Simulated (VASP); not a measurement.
# RuN2 (P-3m1) in VASP: single point with LDA

Aim: the single point of RuN2 with LDA.

Everything below comes from runs of VASP 6.6.1. Logs are shortened: lines on timing, memory, paths and dates and some standing lists are left out, and cuts for length are marked.

## (1) The cell of the first run

It takes space group P-3m1 (No. 164, trigonal). The conventional cell has a = 2.863 Å, b = 2.863 Å, c = 4.198 Å, α = 90.00°, β = 90.00°, γ = 120.00°. Ru (site symmetry -3m) has 6 N at 1.99 Å within 2.6 Å. N (site symmetry 3m) has 3 Ru at 1.99 Å and 3 N at 2.59 Å within 2.6 Å.

## (2) Single point, LDA

The input, INCAR:

```
PREC     = Accurate       # precision mode
ENCUT    = 600            # plane-wave cutoff, eV
EDIFF    = 1E-6           # SCF threshold, eV
ISMEAR   = 0              # smearing method
SIGMA    = 0.1            # smearing width, eV
LREAL    = F              # projectors in reciprocal space
LASPH    = T              # aspherical terms in the spheres
NELM     = 120            # most SCF steps
ALGO     = Normal         # electronic algorithm
ISIF     = 2              # what is computed and relaxed
LWAVE    = F              # write WAVECAR
LCHARG   = F              # write CHGCAR
NBANDS   = 19             # bands
GGA_COMPAT= F
```

The input, KPOINTS:

```
regular mesh
0
Gamma
  9 9 6
```

The input, POSCAR:

```
RuN2
1.0
    2.8634800579      0.0000000000      0.0000000000
   -1.4317400290      2.4798464734      0.0000000000
    0.0000000000      0.0000000000      4.1981731789
Ru N
1 2
Direct
    0.0000000000      0.0000000000      0.0000000000
    0.6666666667      0.3333333333      0.7377523488
    0.3333333333      0.6666666667      0.2622476512
```

Potentials or basis: VASP PAW LDA potentials, release 64 (Ru_pv, N).

Launch:

```
cat potpaw_LDA.64/Ru_pv/POTCAR potpaw_LDA.64/N/POTCAR > POTCAR
mpirun -np 1 vasp_std > vasp.out
```

OUTCAR:

```text
PREC = Accurate
   ENCUT = 600
   EDIFF = 1E-6
   ISMEAR = 0
   LREAL = F
   LASPH = T
   NELM = 120
   ISIF = 2

 ion  position               nearest neighbor table
   1  0.000  0.000  0.000-   2 1.99   3 1.99   2 1.99   3 1.99   2 1.99   3 1.99
   2  0.667  0.333  0.738-   1 1.99   1 1.99   1 1.99
   3  0.333  0.667  0.262-   1 1.99   1 1.99   1 1.99

  LATTYP: Found a hexagonal cell.
 ALAT       =     2.8634800579
 C/A-ratio  =     1.4661087537

  Lattice vectors:

 A1 = (   2.8634800579,   0.0000000000,   0.0000000000)
 A2 = (  -1.4317400290,   2.4798464734,   0.0000000000)
 A3 = (   0.0000000000,   0.0000000000,   4.1981731789)

Analysis of symmetry for initial positions (statically):
=====================================================================
 Subroutine PRICEL returns:
 Original cell was already a primitive cell.

 Routine SETGRP: Setting up the symmetry group for a
 hexagonal supercell.

 Subroutine GETGRP returns: Found 12 space group operations
 (whereof 12 operations were pure point group operations)
 out of a pool of 24 trial point group operations.

The static configuration has the point symmetry D_3d.

Analysis of symmetry for dynamics (positions and initial velocities):
=====================================================================
 Subroutine PRICEL returns:
 Original cell was already a primitive cell.

 Routine SETGRP: Setting up the symmetry group for a
 hexagonal supercell.

 Subroutine GETGRP returns: Found 12 space group operations
 (whereof 12 operations were pure point group operations)
 out of a pool of 24 trial point group operations.

The dynamic configuration has the point symmetry D_3d.

 Subroutine INISYM returns: Found 12 space group operations
 (whereof 12 operations are pure point group operations),
 and found     1 'primitive' translations

----------------------------------------------------------------------------------------

                                     Primitive cell

  volume of cell :      29.8112

  direct lattice vectors                    reciprocal lattice vectors
     2.863480058  0.000000000  0.000000000     0.349225411  0.201625385  0.000000000
    -1.431740029  2.479846473  0.000000000     0.000000000  0.403250770  0.000000000
     0.000000000  0.000000000  4.198173179     0.000000000  0.000000000  0.238198844

  length of vectors
     2.863480058  2.863480058  4.198173179     0.403250770  0.403250770  0.238198844

  position of ions in fractional coordinates (direct lattice)
     0.000000000  0.000000000  0.000000000
     0.666666667  0.333333333  0.737752349
     0.333333333  0.666666667  0.262247651

  ion indices of the primitive-cell ions
   primitive index   ion index
                 1           1
                 2           2
                 3           3

----------------------------------------------------------------------------------------

 KPOINTS: regular mesh

Automatic generation of k-mesh.
 Grid dimensions read from file:
 generate k-points for:    9    9    6

 Generating k-lattice:

  Cartesian coordinates                     Fractional coordinates (reciprocal lattice)
     0.038802823  0.022402821  0.000000000     0.111111111 -0.000000000  0.000000000
     0.000000000  0.044805641  0.000000000     0.000000000  0.111111111  0.000000000
     0.000000000  0.000000000  0.039699807     0.000000000  0.000000000  0.166666667

  Length of vectors
     0.044805641  0.044805641  0.039699807

  Shift w.r.t. Gamma in fractional coordinates (k-lattice)
     0.000000000  0.000000000  0.000000000

 Subroutine IBZKPT returns following result:
 ===========================================

 Found     62 irreducible k-points:

 Following reciprocal coordinates:
            Coordinates               Weight
  0.000000  0.000000  0.000000      1.000000
  0.111111 -0.000000  0.000000      6.000000
  0.222222 -0.000000  0.000000      6.000000
  0.333333  0.000000  0.000000      6.000000
  0.444444 -0.000000  0.000000      6.000000
  0.111111  0.111111  0.000000      6.000000
[... 16 lines left out ...]
  0.222222  0.111111  0.166667     12.000000
 -0.111111  0.333333  0.166667     12.000000
 [... further k-points ...]
   k-points           NKPTS =     62   k-points in BZ     NKDIM =     62   number of bands    NBANDS=     19
   number of dos      NEDOS =    301   number of ions     NIONS =      3
   total plane-waves  NPLWV =  20736
   dimension x,y,z NGX =    24 NGY =   24 NGZ =   36
   dimension x,y,z NGXF=    48 NGYF=   48 NGZF=   72
   ions per type =               1   2
   NGX,Y,Z   is equivalent  to a cutoff of  13.93, 13.93, 14.26 a.u.
   NGXF,Y,Z  is equivalent  to a cutoff of  27.87, 27.87, 28.51 a.u.
 SYSTEM =  unknown system
   PREC   = accura    normal or accurate (medium, high low for compatibility)
   ISTART =      0    job   : 0-new  1-cont  2-samecut
   ICHARG =      2    charge: 1-file 2-atom 10-const
   ISPIN  =      1    spin polarized calculation?
   LNONCOLLINEAR =      F non collinear calculations
   LSORBIT =      F    spin-orbit coupling
   LASPH  =      T    aspherical Exc in radial PAW
   ENCUT  =  600.0 eV  44.10 Ry    6.64 a.u.   5.72  5.72  8.38*2*pi/ulx,y,z
   NELM   =    120;   NELMIN=  2; NELMDL= -5     # of ELM steps
   EDIFF  = 0.1E-05   stopping-criterion for ELM
   LREAL  =      F    real-space projection
   EDIFFG = 0.1E-04   stopping-criterion for IOM
   NSW    =      0    number of steps for IOM
   IBRION =     -1    ionic relax: 0-MD 1-quasi-New 2-CG
   NFREE  =      0    steps in history (QN), initial steepest desc. (CG)
   ISIF   =      2    stress and relaxation
   ISYM   =      2    0-nonsym 1-usesym 2-fastsym
   POTIM  = 0.5000    time-step for ionic-motion
   TEBEG  =    0.0;   TEEND  =   0.0 temperature during run
   PSTRESS=    0.0 pullay stress
   NELECT =      24.0000    total number of electrons
   NUPDOWN=      -1.0000    fix difference up-down
   EMIN   =  10.00;   EMAX   =-10.00  energy-range for DOS
   EFERMI =   0.00;   METHOD = LEGACY
   ISMEAR =     0;   SIGMA  =   0.10  broadening in eV -4-tet -1-fermi 0-gaus
   EFERMI_NEDOS =   21; number of points for ismear=-14 and -15
   IALGO  =     38    algorithm
   IMIX   =      4    mixing-type and parameters
     AMIX     =   0.40;   BMIX     =  1.00
     AMIX_MAG =   1.60;   BMIX_MAG =  1.00
  volume/ion in A,a.u.               =       9.94        67.06
  Fermi-wavevector in a.u.,A,eV,Ry     =   1.522949  2.877957 31.557011  2.319375
  Thomas-Fermi vector in A             =   2.631459
   LORBIT       =      0    0 simple, 1 ext, 2 COOP (PROOUT), +10 PAW based schemes
   GGA     = CA    functional components
   LHFCALC =     F    Hartree Fock is set to
   AEXX    =    0.0000 exact exchange contribution
   IVDW    =     0    specifies the selected vdW correction
   LEPSILON=     F    determine dielectric tensor
   LRPA    =     F    only Hartree local field effects (RPA)
 non-spin polarized calculation
 Gauss-broadening in eV      SIGMA  =   0.10
  energy-cutoff  :      600.00
  volume of cell :       29.81
 maximum number of plane-waves:      1006
 NGX is ok and might be reduce to    24

 number of electron      24.0000001 magnetization

 Free energy of the ion-electron system (eV)
  ---------------------------------------------------
  ext. energy  EPLUGINS =         0.00000000
  ---------------------------------------------------
  free energy    TOTEN  =       -25.49399902 eV

  energy without entropy =      -25.48219405  energy(sigma->0) =      -25.48809653

 E-fermi :   7.5946     XC(G=0): -12.9834

 val. band max:        7.5836351659   @ k =   0.4444   0.1111   0.0000
 cond. band min:       7.6165422952   @ k =   0.0000   0.3333   0.1667
 fundamental gap:      0.0329071293
 Fermi energy:         7.5946417294

 k-point     1 :       0.0000    0.0000    0.0000
  band No.  band energies     occupation
      1     -36.0958      2.00000
      2     -36.0958      2.00000
      3     -36.0745      2.00000
      4      -8.9206      2.00000
      5      -5.0080      2.00000
      6       0.0203      2.00000
[... 11 lines left out ...]
     18      17.1375      0.00000
     19      17.2054      0.00000

 k-point     2 :       0.1111   -0.0000    0.0000
  band No.  band energies     occupation
      1     -36.1584      2.00000
      2     -36.1099      2.00000
      3     -36.0637      2.00000
      4      -8.6646      2.00000
      5      -5.2569      2.00000
      6       0.2961      2.00000
[... 11 lines left out ...]
     18      17.7326      0.00000
     19      18.0367      0.00000

 k-point     3 :       0.2222   -0.0000    0.0000
  band No.  band energies     occupation
      1     -36.3146      2.00000
      2     -36.1454      2.00000
      3     -36.0364      2.00000
      4      -7.9895      2.00000
      5      -5.7895      2.00000
      6       0.9691      2.00000
[... 11 lines left out ...]
     18      18.8803      0.00000
     19      19.9735      0.00000

 k-point     4 :       0.3333    0.0000    0.0000
  band No.  band energies     occupation
      1     -36.4883      2.00000
      2     -36.1854      2.00000
      3     -36.0051      2.00000
      4      -7.2690      2.00000
      5      -6.1215      2.00000
      6       1.1976      2.00000
[... 11 lines left out ...]
     18      19.4586      0.00000
     19      21.6981      0.00000

 k-point     5 :       0.4444   -0.0000    0.0000
  band No.  band energies     occupation
      1     -36.5995      2.00000
      2     -36.2114      2.00000
      3     -35.9846      2.00000
      4      -7.1389      2.00000
      5      -5.8162      2.00000
      6       0.3929      2.00000
[... 11 lines left out ...]
     18      18.9874      0.00000
     19      21.8325      0.00000

 k-point     6 :       0.1111    0.1111    0.0000
  band No.  band energies     occupation
      1     -36.2620      2.00000
      2     -36.1405      2.00000
      3     -36.0446      2.00000
      4      -8.1939      2.00000
      5      -5.6457      2.00000
      6       0.7757      2.00000
[... 11 lines left out ...]
     18      18.5886      0.00000
     19      19.4319      0.00000

 k-point     7 :       0.2222    0.1111    0.0000
  band No.  band energies     occupation
      1     -36.4137      2.00000
      2     -36.1914      2.00000
      3     -36.0153      2.00000
      4      -7.4338      2.00000
      5      -6.1139      2.00000
      6       1.3953      2.00000
[... 11 lines left out ...]
     18      19.5768      0.00000
     19      21.3556      0.00000

 k-point     8 :       0.3333    0.1111    0.0000
  band No.  band energies     occupation
      1     -36.5439      2.00000
      2     -36.2365      2.00000
      3     -35.9895      2.00000
      4      -6.9836      2.00000
      5      -6.1073      2.00000
      6       0.9348      2.00000
[... 256 lines left out ...]
 k-point    20 :       0.4444   -0.0000    0.1667
  band No.  band energies     occupation
      1     -36.5994      2.00000
      2     -36.2113      2.00000
      3     -35.9852      2.00000
      4      -7.1235      2.00000
      5      -5.8470      2.00000
      6       0.3706      2.00000
[... 11 lines left out ...]
     18      18.5703      0.00000
     19      21.9967      0.00000

 k-point    21 :       0.0000    0.4444    0.1667
  band No.  band energies     occupation
      1     -36.5994      2.00000
      2     -36.2113      2.00000
      3     -35.9853      2.00000
      4      -7.2695      2.00000
      5      -5.5776      2.00000
      6       0.2368      2.00000
[... 11 lines left out ...]
     18      18.5325      0.00000
     19      21.3095      0.00000

 k-point    22 :       0.1111    0.1111    0.1667
  band No.  band energies     occupation
      1     -36.2620      2.00000
      2     -36.1405      2.00000
      3     -36.0454      2.00000
      4      -8.0652      2.00000
      5      -5.8442      2.00000
      6       0.7187      2.00000
[... 11 lines left out ...]
     18      18.7935      0.00000
     19      19.6143      0.00000

 k-point    23 :       0.2222    0.1111    0.1667
  band No.  band energies     occupation
      1     -36.4136      2.00000
      2     -36.1914      2.00000
      3     -36.0160      2.00000
      4      -7.2594      2.00000
      5      -6.3341      2.00000
      6       1.2430      2.00000
[... 11 lines left out ...]
     18      19.4970      0.00000
     19      21.4961      0.00000

 k-point    24 :      -0.1111    0.3333    0.1667
  band No.  band energies     occupation
      1     -36.4136      2.00000
      2     -36.1913      2.00000
      3     -36.0160      2.00000
      4      -7.4305      2.00000
      5      -6.0628      2.00000
      6       0.8616      2.00000
[... 11 lines left out ...]
     18      19.7265      0.00000
     19      20.8729      0.00000

 [... further k-points ...]

------------------------ aborting loop because EDIFF is reached ----------------------------------------

  FORCE on cell =-STRESS in cart. coord.  units (eV):
  Direction    XX          YY          ZZ          XY          YZ          ZX
  --------------------------------------------------------------------------------------
  -------------------------------------------------------------------------------------
  Total        0.1815700      0.1815700      0.0540363     -0.0000000      0.0000000      0.0000000
  in kB        9.7583247      9.7583247      2.9041349     -0.0000000      0.0000000      0.0000000
  external PRESSURE =       7.4735948 kB  Pullay stress =       0.0000000 kB

 VOLUME and BASIS-vectors are now :
 -----------------------------------------------------------------------------
  energy-cutoff  :      600.00
  volume of cell :       29.81
      direct lattice vectors                 reciprocal lattice vectors
     2.863480058  0.000000000  0.000000000     0.349225411  0.201625385  0.000000000
    -1.431740029  2.479846473  0.000000000     0.000000000  0.403250770  0.000000000
     0.000000000  0.000000000  4.198173179     0.000000000  0.000000000  0.238198844

 POSITION                                       TOTAL-FORCE (eV/Angst)
 -----------------------------------------------------------------------------------
      0.00000      0.00000      0.00000        -0.000000      0.000000      0.000000
      1.43174      0.82662      3.09721         0.000000      0.000000     -0.063494
     -0.00000      1.65323      1.10096        -0.000000      0.000000      0.063494
 -----------------------------------------------------------------------------------
    total drift:                                0.000000      0.000000     -0.000000

  FREE ENERGIE OF THE ION-ELECTRON SYSTEM (eV)
  ---------------------------------------------------
  free  energy   TOTEN  =       -25.4939990206 eV

  energy  without entropy=      -25.4821940481  energy(sigma->0) =      -25.48809653
```

Wall time 20 s (1 thread of Intel Xeon 8481C, shared host); peak memory 0.17 GiB.

Results:

| Property | Result |
| --- | --- |
| Free energy | -25.4940 eV |
| Pressure | 0.7 GPa |
| Largest force | 0.063 eV/Å |
| Band gap on the k mesh | zero (bands 12 and 13 overlap by 0.92 eV) |

Forces on the atoms (eV/Å):
```
Ru   0.000  0.000  0.000
N    0.000  0.000 -0.063
N    0.000  0.000  0.063
```

Stress tensor (GPa, compression positive):
```
0.98 0.00 0.00
0.00 0.98 0.00
0.00 0.00 0.29
```

Caveat: an empty level that is flat over the whole mesh can mark a ghost state of the potentials, or a narrow d or f band.

The gap in the log of VASP goes by the Fermi energy; the results here count the filled bands.